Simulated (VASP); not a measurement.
Wanted: the native input for a VASP 6.6.1 run.

- Task: single point
- Functional: PBE
- Potentials or basis: VASP PAW PBE potentials, release 64 (Na_pv, Yb, F)
- Cutoff: 520 eV
- k mesh: 10 × 10 × 10
- Occupations: gaussian, width 0.1 eV
- Spin: no spin polarisation
- Dipole correction: no
- Further INCAR settings: ALGO = Normal; EDIFF = 1e-06; NBANDS = 34

The structure of NaYbF3 lies in POSCAR:

```
NaYbF3
1.0
    4.1172869850      0.0000000000      0.0000000000
    0.0000000000      4.1172869850      0.0000000000
    0.0000000000      0.0000000000      4.1172869850
Na Yb F
1 1 3
Direct
    0.5000000000      0.5000000000      0.5000000000
    0.0000000000      0.0000000000      0.0000000000
    0.0000000000      0.5000000000      0.5000000000
    0.5000000000      0.0000000000      0.5000000000
    0.5000000000      0.5000000000      0.0000000000
```

The cell was generated, and may not be a known phase.

The input as run:

INCAR

```
SYSTEM = NaYbF3
  ALGO = Normal
  EDIFF = 1E-6
  ENCUT = 520
  GGA = PE
  ISIF = 2
  ISMEAR = 0
  LASPH = .True.
  LCHARG = .False.
  LREAL = .False.
  LWAVE = .False.
  NBANDS = 34
  NELM = 100
  PREC = Accurate
  SIGMA = 0.1
```

KPOINTS

```
k-points
0
Gamma
  10 10 10
  0 0 0
```

Potentials or basis: VASP PAW PBE potentials, release 64 (Na_pv, Yb, F).

The run is started by

```bash
$ cat potpaw_PBE.64/Na_pv/POTCAR potpaw_PBE.64/Yb/POTCAR potpaw_PBE.64/F/POTCAR > POTCAR
$ mpirun -np 1 vasp_std > vasp.out
```

It gave:

```yaml
Pressure: 0.4 GPa
Band_gap_on_the_k_mesh: zero (filled and empty bands touch)
```

Caveat: spin-orbit coupling is left out, which moves the levels of the heavy elements.

It took 120 s on 1 thread of Intel(R) Xeon(R) 6975P-C (Granite Rapids) (shared host), peak memory 0.27 GiB.
